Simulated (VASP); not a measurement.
Input of a VASP 6.6.1 run:

Contents of INCAR:

```
  PREC = Accurate
  ENCUT = 600
  EDIFF = 1E-7
  ISMEAR = 0
  SIGMA = 0.1
  LREAL = False
  LASPH = True
  NELM = 100
  ALGO = Fast
  ISIF = 4
  LWAVE = False
  LCHARG = False
  GGA = PE
  IBRION = 2
  NSW = 50
  EDIFFG = -0.01
```

File KPOINTS:

```
Automatic mesh
0
Gamma
  12 12 14
```

The input POSCAR:

```
Li
1.0
    4.7187890405      0.0000000000      0.0000000000
   -2.3593945202      4.0865911842      0.0000000000
    0.0000000000      0.0000000000      2.7730763053
Li
3
Direct
    0.0000000000      0.0000000000      0.0000000000
    0.6666666667      0.3333333333      0.5000000000
    0.3333333333      0.6666666667      0.5000000000
```

Potentials or basis: VASP PAW PBE potentials, release 64 (Li_sv).

Run with:

```bash
$ cat potpaw_PBE.64/Li_sv/POTCAR > POTCAR
$ mpirun -np 1 vasp_std > vasp.out
```

(1) Estimate the band gap on the k mesh.

Answers

(1) zero (an odd number of electrons rules out a gap without spin polarisation).

Timing: the PBE cell relaxation behind this (3 atoms in its input) took 96 s on one MPI rank of Intel Xeon Platinum 8488C (Sapphire Rapids). The host was shared with other jobs, which can slow a run.
